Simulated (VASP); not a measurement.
# SiF (Pm-3m) in VASP: further runs

SiF is run at these levels: PBE; tasks: single point.

Program: VASP 6.6.1. These are calculated values, not measurements. Logs are shortened: lines on timing, memory, paths and dates and some standing lists are left out, and cuts for length are marked.

**1. The cell of the first run**

The structure is cubic, space group Pm-3m (No. 221). The conventional cell has a = 3.293 Å, b = 3.293 Å, c = 3.293 Å, α = 90.00°, β = 90.00°, γ = 90.00°. Within 3.8 Å of Si (site symmetry m-3m) lie 8 F at 2.85 Å and 6 Si at 3.29 Å. Within 3.8 Å of F (site symmetry m-3m) lie 8 Si at 2.85 Å and 6 F at 3.29 Å.

**2. Single point, PBE**

Contents of INCAR:

```
PREC = Accurate
ENCUT = 600
EDIFF = 1E-6
ISMEAR = 0
SIGMA = 0.1
LREAL = F
LASPH = T
NELM = 120
ALGO = Normal
ISIF = 2
LWAVE = F
LCHARG = T
GGA = PE
LELF = T
LVHAR = T
NBANDS = 12
GGA_COMPAT = F
```

Contents of KPOINTS:

```
regular mesh
0
Gamma
  6 6 6
```

Contents of POSCAR:

```
SiF
1.0
    3.2928852300      0.0000000000      0.0000000000
    0.0000000000      3.2928852300      0.0000000000
    0.0000000000      0.0000000000      3.2928852300
Si F
1 1
Direct
    0.5000000000      0.5000000000      0.5000000000
    0.0000000000      0.0000000000      0.0000000000
```

Potentials or basis: VASP PAW PBE potentials, release 64 (Si, F).

The run is started by

```sh
> cat potpaw_PBE.64/Si/POTCAR potpaw_PBE.64/F/POTCAR > POTCAR
> mpirun -np 1 vasp_std > vasp.out
```

OUTCAR:

```text
PREC = Accurate
   ENCUT = 600
   EDIFF = 1E-6
   ISMEAR = 0
   LREAL = F
   LASPH = T
   NELM = 120
   ISIF = 2
   GGA = PE

 ion  position               nearest neighbor table
   1  0.500  0.500  0.500-
   2  0.000  0.000  0.000-

  LATTYP: Found a simple cubic cell.
 ALAT       =     3.2928852300

  Lattice vectors:

 A1 = (   3.2928852300,   0.0000000000,   0.0000000000)
 A2 = (   0.0000000000,   3.2928852300,   0.0000000000)
 A3 = (   0.0000000000,   0.0000000000,   3.2928852300)

Analysis of symmetry for initial positions (statically):
=====================================================================
 Subroutine PRICEL returns:
 Original cell was already a primitive cell.

 Routine SETGRP: Setting up the symmetry group for a
 simple cubic supercell.

 Subroutine GETGRP returns: Found 48 space group operations
[... 9 lines left out ...]

 Routine SETGRP: Setting up the symmetry group for a
 simple cubic supercell.

 Subroutine GETGRP returns: Found 48 space group operations
[... 11 lines left out ...]
                                     Primitive cell

  volume of cell :      35.7051

  direct lattice vectors                    reciprocal lattice vectors
     3.292885230  0.000000000  0.000000000     0.303685045  0.000000000  0.000000000
     0.000000000  3.292885230  0.000000000     0.000000000  0.303685045  0.000000000
     0.000000000  0.000000000  3.292885230     0.000000000  0.000000000  0.303685045

  length of vectors
     3.292885230  3.292885230  3.292885230     0.303685045  0.303685045  0.303685045

  position of ions in fractional coordinates (direct lattice)
     0.500000000  0.500000000  0.500000000
     0.000000000  0.000000000  0.000000000

  ion indices of the primitive-cell ions
   primitive index   ion index
                 1           1
                 2           2

----------------------------------------------------------------------------------------

 KPOINTS: regular mesh

Automatic generation of k-mesh.
 Grid dimensions read from file:
 generate k-points for:    6    6    6

 Generating k-lattice:

  Cartesian coordinates                     Fractional coordinates (reciprocal lattice)
     0.050614174  0.000000000  0.000000000     0.166666667  0.000000000  0.000000000
     0.000000000  0.050614174  0.000000000     0.000000000  0.166666667  0.000000000
     0.000000000  0.000000000  0.050614174     0.000000000  0.000000000  0.166666667

  Length of vectors
     0.050614174  0.050614174  0.050614174
[... 55 lines left out ...]
   ISIF   =      2    stress and relaxation
   ISYM   =      2    0-nonsym 1-usesym 2-fastsym
   POTIM  = 0.5000    time-step for ionic-motion
   TEBEG  =    0.0;   TEEND  =   0.0 temperature during run
   PSTRESS=    0.0 pullay stress
   NELECT =      11.0000    total number of electrons
   NUPDOWN=      -1.0000    fix difference up-down
   EMIN   =  10.00;   EMAX   =-10.00  energy-range for DOS
   EFERMI =   0.00;   METHOD = LEGACY
   ISMEAR =     0;   SIGMA  =   0.10  broadening in eV -4-tet -1-fermi 0-gaus
   EFERMI_NEDOS =   21; number of points for ismear=-14 and -15
   IALGO  =     38    algorithm
   IMIX   =      4    mixing-type and parameters
     AMIX     =   0.40;   BMIX     =  1.00
     AMIX_MAG =   1.60;   BMIX_MAG =  1.00
  volume/ion in A,a.u.               =      17.85       120.47
  Fermi-wavevector in a.u.,A,eV,Ry     =   1.105679  2.089431 16.633482  1.222526
  Thomas-Fermi vector in A             =   2.242170
   LORBIT       =      0    0 simple, 1 ext, 2 COOP (PROOUT), +10 PAW based schemes
   GGA     = PE    functional components
   LHFCALC =     F    Hartree Fock is set to
   AEXX    =    0.0000 exact exchange contribution
   IVDW    =     0    specifies the selected vdW correction
   LEPSILON=     F    determine dielectric tensor
   LRPA    =     F    only Hartree local field effects (RPA)
 non-spin polarized calculation
 Gauss-broadening in eV      SIGMA  =   0.10
  energy-cutoff  :      600.00
  volume of cell :       35.71
 maximum number of plane-waves:      1222
 NGX is ok and might be reduce to    28
   NGX = 13   NGY = 13   NGZ = 13

 number of electron      11.0000016 magnetization

 Free energy of the ion-electron system (eV)
  ---------------------------------------------------
  ext. energy  EPLUGINS =         0.00000000
  ---------------------------------------------------
  free energy    TOTEN  =        -7.42519242 eV

  energy without entropy =       -7.40826243  energy(sigma->0) =       -7.41672742

 E-fermi :   3.2216     XC(G=0):  -9.2092

 val. band max:        3.1970108339   @ k =   0.5000   0.3333   0.0000
 cond. band min:       3.2234430130   @ k =   0.5000   0.3333   0.1667
 fundamental gap:      0.0264321792
 Fermi energy:         3.2216395589

 k-point     1 :       0.0000    0.0000    0.0000
  band No.  band energies     occupation
      1     -19.3712      2.00000
      2      -5.1301      2.00000
      3      -0.7398      2.00000
      4      -0.7398      2.00000
      5      -0.7398      2.00000
      6       7.0483      0.00000
      7       7.0483      0.00000
      8       7.0483      0.00000
      9       9.3917      0.00000
     10       9.3917      0.00000
     11      15.4390      0.00000
     12      18.4621      0.00000
[... 271 lines left out ...]
 k-point    20 :       0.5000    0.5000    0.5000
  band No.  band energies     occupation
      1     -19.1211      2.00000
      2      -1.2712      2.00000
      3      -1.2712      2.00000
      4      -1.2712      2.00000
      5      -0.9699      2.00000
      6       2.6717      2.00000
      7       2.6717      2.00000
      8       2.6717      2.00000
      9      11.6344      0.00000
     10      11.6344      0.00000
     11      11.6344      0.00000
     12      21.2461      0.00000

------------------------ aborting loop because EDIFF is reached ----------------------------------------

  FORCE on cell =-STRESS in cart. coord.  units (eV):
  Direction    XX          YY          ZZ          XY          YZ          ZX
  --------------------------------------------------------------------------------------
  -------------------------------------------------------------------------------------
  Total       -2.3296629     -2.3296629     -2.3296629      0.0000000     -0.0000000     -0.0000000
  in kB     -104.5379252   -104.5379252   -104.5379252      0.0000000     -0.0000000     -0.0000000
  external PRESSURE =    -104.5379252 kB  Pullay stress =       0.0000000 kB

 VOLUME and BASIS-vectors are now :
 -----------------------------------------------------------------------------
  energy-cutoff  :      600.00
  volume of cell :       35.71
      direct lattice vectors                 reciprocal lattice vectors
     3.292885230  0.000000000  0.000000000     0.303685045  0.000000000  0.000000000
     0.000000000  3.292885230  0.000000000     0.000000000  0.303685045  0.000000000
     0.000000000  0.000000000  3.292885230     0.000000000  0.000000000  0.303685045

 POSITION                                       TOTAL-FORCE (eV/Angst)
 -----------------------------------------------------------------------------------
      1.64644      1.64644      1.64644         0.000000      0.000000      0.000000
      0.00000      0.00000      0.00000         0.000000      0.000000      0.000000
 -----------------------------------------------------------------------------------
    total drift:                               -0.000000      0.000000     -0.000000

  FREE ENERGIE OF THE ION-ELECTRON SYSTEM (eV)
  ---------------------------------------------------
  free  energy   TOTEN  =        -7.4251924223 eV

  energy  without entropy=       -7.4082624255  energy(sigma->0) =       -7.41672742
```

OSZICAR:

```text
N       E                     dE             d eps       ncg     rms          rms(c)
DAV:   1     0.308864976707E+02    0.30886E+02   -0.51746E+03   480   0.852E+02
DAV:   2    -0.706747198587E+01   -0.37954E+02   -0.35275E+02   620   0.150E+02
DAV:   3    -0.873242213718E+01   -0.16650E+01   -0.16140E+01   580   0.271E+01
DAV:   4    -0.873897184215E+01   -0.65497E-02   -0.65454E-02   540   0.212E+00
DAV:   5    -0.873900599235E+01   -0.34150E-04   -0.34150E-04   584   0.162E-01    0.614E+00
DAV:   6    -0.758157905007E+01    0.11574E+01   -0.91492E+00   492   0.209E+01    0.365E+00
DAV:   7    -0.746415054469E+01    0.11743E+00   -0.10347E+00   504   0.643E+00    0.940E-01
DAV:   8    -0.745102062581E+01    0.13130E-01   -0.49921E-01   492   0.347E+00    0.997E-01
DAV:   9    -0.742730628045E+01    0.23714E-01   -0.25771E-01   556   0.238E+00    0.330E-01
DAV:  10    -0.742522522313E+01    0.20811E-02   -0.23085E-02   536   0.813E-01    0.811E-02
DAV:  11    -0.742519770455E+01    0.27519E-04   -0.64991E-04   536   0.169E-01    0.246E-02
DAV:  12    -0.742519463002E+01    0.30745E-05   -0.95404E-05   524   0.684E-02    0.112E-02
DAV:  13    -0.742519351075E+01    0.11193E-05   -0.25236E-05   540   0.306E-02    0.656E-03
DAV:  14    -0.742519243628E+01    0.10745E-05   -0.82402E-06   420   0.145E-02    0.134E-03
DAV:  15    -0.742519242228E+01    0.13995E-07   -0.21185E-07   256   0.299E-03
   1 F= -.74251924E+01 E0= -.74167274E+01  d E =-.169300E-01
```

Wall time 14 s (1 thread of AMD EPYC 7R13, shared host); peak memory 0.12 GiB.

Results:

```
Free energy : -7.4252 eV
Pressure    : -10.5 GPa
```

Caveat: an odd number of electrons without spin polarisation forces a metal; a magnetic or distorted state may lie lower.

**3. Single point, PBE, collinear spin, ferromagnetic start**

This run uses another cell than the first one, of 14.01 Å³/atom, 0.785 times its volume.

Contents of INCAR:

```
SYSTEM = SiF
  PREC = Accurate
  ENCUT = 600
  EDIFF = 1E-6
  ISMEAR = 0
  SIGMA = 0.1
  LREAL = .False.
  LASPH = .True.
  NELM = 200
  ALGO = Normal
  ISIF = 2
  LWAVE = .False.
  LCHARG = .False.
  ISPIN = 2
  MAGMOM = 0 1
  LORBIT = 11
  GGA = PE
  NBANDS = 16
  GGA_COMPAT = .False.
```

Contents of KPOINTS:

```
Automatic mesh
0
Gamma
  6 6 6
  0 0 0
```

Contents of POSCAR:

```
SiF
1.0
    3.0371949233      0.0000000000      0.0000000000
    0.0000000000      3.0371949233      0.0000000000
    0.0000000000      0.0000000000      3.0371949233
Si F
1 1
Direct
    0.5000000000      0.5000000000      0.5000000000
    0.0000000000      0.0000000000      0.0000000000
```

Potentials or basis: VASP PAW PBE potentials, release 64 (Si, F).

The run is started by

```sh
> cat potpaw_PBE.64/Si/POTCAR potpaw_PBE.64/F/POTCAR > POTCAR
> mpirun -np 1 vasp_std > vasp.out
```

It took 24 s on 1 thread of AMD EPYC 7R13, shared host; peak memory 0.12 GiB.

The run converged. Its results:

| Property | Result |
| --- | --- |
| Free energy | -7.7380 eV |
| Pressure | -0.7 GPa |
| Net moment | 0.01 μB per cell |
| Valence electrons inside the program's atomic spheres | Si 1.44; F 6.00 |

Levels at points of the mesh, in eV from the Fermi level:
Spin up:
```
           k point  band 2  band 3  band 4  band 5  band 6  band 7  band 8  band 9
(0.00, 0.00, 0.00)   -8.95   -5.18   -5.18   -5.18    5.10    5.10    5.10    5.85
(0.50, 0.00, 0.00)   -9.72   -4.85   -4.85   -2.66   -2.55    4.98    4.98    7.78
(0.50, 0.50, 0.00)   -7.10   -7.10   -5.75   -4.65    0.89    0.89    6.21    6.50
(0.50, 0.50, 0.50)   -6.01   -6.01   -6.01   -2.94   -0.90   -0.90   -0.90    9.10
```
Spin down:
```csv
k point,band 3,band 4,band 5,band 6,band 7,band 8
"(0.00, 0.00, 0.00)",-5.17,-5.17,-5.17,5.12,5.12,5.12
"(0.50, 0.00, 0.00)",-4.85,-4.85,-2.65,-2.54,5.00,5.00
"(0.50, 0.50, 0.00)",-7.10,-5.73,-4.64,0.91,0.91,6.21
"(0.50, 0.50, 0.50)",-6.00,-6.00,-2.93,-0.89,-0.89,-0.89
```

**4. Single point, PBE, collinear spin, ferromagnetic start**

Contents of INCAR:

```
SYSTEM = SiF
PREC     = Accurate       ! precision mode
ENCUT    = 600            ! plane-wave cutoff, eV
EDIFF    = 1E-6           ! SCF threshold, eV
ISMEAR   = 0              ! smearing method
SIGMA    = 0.1            ! smearing width, eV
LREAL    = .FALSE.        ! projectors in reciprocal space
LASPH    = .TRUE.         ! aspherical terms in the spheres
NELM     = 200            ! most SCF steps
ALGO     = Normal         ! electronic algorithm
ISIF     = 2              ! what is computed and relaxed
LWAVE    = .FALSE.        ! write WAVECAR
LCHARG   = .FALSE.        ! write CHGCAR
ISPIN    = 2              ! spin polarisation
MAGMOM   = 0 1            ! initial moments
LORBIT   = 11             ! projections on sites
GGA      = PE             ! functional
NBANDS   = 16             ! bands
GGA_COMPAT= .FALSE.
```

Contents of KPOINTS:

```
regular mesh
0
G
  6 6 6
  0 0 0
```

Contents of POSCAR:

```
SiF
1.0
    3.2928852300      0.0000000000      0.0000000000
    0.0000000000      3.2928852300      0.0000000000
    0.0000000000      0.0000000000      3.2928852300
Si F
1 1
Direct
    0.5000000000      0.5000000000      0.5000000000
    0.0000000000      0.0000000000      0.0000000000
```

The run is started by

```sh
> cat potpaw_PBE.64/Si/POTCAR potpaw_PBE.64/F/POTCAR > POTCAR
> mpirun -np 1 vasp_std > vasp.out
```

Run time: 44 s. Hardware: 1 thread of AMD EPYC 7R13, shared host; peak memory 0.14 GiB.

Results (log left out):

- Free energy: -7.4252 eV
- Pressure: -10.5 GPa
- Net moment: 0.00 μB per cell
- Valence electrons inside the program's atomic spheres: Si 1.40; F 5.97

Levels at points of the mesh, in eV from the Fermi level:
Spin up:
```tsv
k point	band 1	band 2	band 3	band 4	band 5	band 6	band 7	band 8	band 9	band 10
(0.00, 0.00, 0.00)	-22.59	-8.35	-3.96	-3.96	-3.96	3.83	3.83	3.83	6.17	6.17
(0.50, 0.00, 0.00)	-22.49	-8.30	-3.71	-3.71	-2.68	-2.02	3.83	3.83	7.68	11.45
(0.50, 0.50, 0.00)	-22.41	-5.90	-5.36	-5.36	-3.58	0.63	0.63	4.79	6.13	10.21
(0.50, 0.50, 0.50)	-22.34	-4.49	-4.49	-4.49	-4.19	-0.55	-0.55	-0.55	8.41	8.41
```
Spin down:
```
           k point  band 3  band 4  band 5  band 6  band 7  band 8
(0.00, 0.00, 0.00)   -3.96   -3.96   -3.96    3.83    3.83    3.83
(0.50, 0.00, 0.00)   -3.71   -3.71   -2.68   -2.02    3.83    3.83
(0.50, 0.50, 0.00)   -5.36   -5.36   -3.58    0.63    0.63    4.79
(0.50, 0.50, 0.50)   -4.49   -4.49   -4.19   -0.55   -0.55   -0.55
```

**5. Overview**

```csv
spin,cell,gap on the mesh (eV),pressure (GPa),moment (μB)
off,"a = 3.293 Å, 2 atoms",none,-10.5,-
"collinear, ferromagnetic start","a = 3.037 Å, 2 atoms",none,-0.7,0.01
"collinear, ferromagnetic start","a = 3.293 Å, 2 atoms",none,-10.5,0.00
```

Alike in all rows: task single point; level PBE; potentials or basis VASP PAW PBE potentials, release 64 (Si, F); k mesh 6 × 6 × 6; cutoff (eV) 600; smearing gaussian 0.1 eV.

Caveats: an odd number of electrons without spin polarisation forces a metal (some runs); a magnetic or distorted state may lie lower (some runs).

Absolute energies hang on the potentials; compare differences alone.
